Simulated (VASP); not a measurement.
Set up this calculation in VASP 6.6.1, as the native input.

| Property | Result |
| --- | --- |
| Task | single point |
| Functional | r2SCAN |
| Potentials or basis | VASP PAW PBE potentials, release 64 (Te) |
| Cutoff | 520 eV |
| k mesh | 11 × 11 × 11 |
| Occupations | fermi-dirac, width 0.1 eV |
| Spin | no spin polarisation |
| Dipole correction | no |
| Further INCAR settings | ALGO = Normal; EDIFF = 1e-07; NBANDS = 9 |

Te:

```
Te
1.0
     3.31187    0.00000    0.00000
     0.00000    3.31187    0.00000
     0.00000    0.00000    3.31187
Te
1
Direct
  0.00000 0.00000 0.00000
```

This isn't the form of Te at room conditions, which is trigonal, of chains.

One way to write it, as run:

POSCAR

```
Te
1.0
    3.3118663271      0.0000000000      0.0000000000
    0.0000000000      3.3118663271      0.0000000000
    0.0000000000      0.0000000000      3.3118663271
Te
1
Direct
    0.0000000000      0.0000000000      0.0000000000
```

INCAR.step1

```
PREC = Accurate
ENCUT = 520
ISMEAR = -1
SIGMA = 0.1
LREAL = F
LASPH = T
NELM = 60
NBANDS = 9
GGA = PE
ALGO = Normal
EDIFF = 1E-4
LWAVE = T
LCHARG = F
```

INCAR.step2

```
PREC = Accurate
ENCUT = 520
EDIFF = 1E-7
ISMEAR = -1
SIGMA = 0.1
LREAL = F
LASPH = T
NELM = 60
ALGO = Normal
ISIF = 2
LWAVE = F
LCHARG = T
METAGGA = R2SCAN
LMIXTAU = T
LELF = T
LVHAR = T
NBANDS = 9
ISTART = 1
```

KPOINTS

```
Automatic mesh
0
Gamma
  11 11 11
```

Potentials or basis: VASP PAW PBE potentials, release 64 (Te).

The run is started by

```sh
$ cat potpaw_PBE.64/Te/POTCAR > POTCAR
$ cp INCAR.step1 INCAR
$ mpirun -np 1 vasp_std > vasp.out
$ cp INCAR.step2 INCAR
$ mpirun -np 1 vasp_std > vasp.out
```

Results of the run:

* Pressure: -4.8 GPa
* Band gap on the k mesh: zero (bands 3 and 4 overlap by 5.02 eV)

Caveat: the cell stands under tension; the PAW data sets were made with another functional, which shifts forces and pressure a little; spin-orbit coupling is left out, which moves the levels of the heavy elements.

Run time: 56 s on 1 thread of AMD EPYC 7R13 Processor (Zen 3) (shared host), peak memory 0.14 GiB.
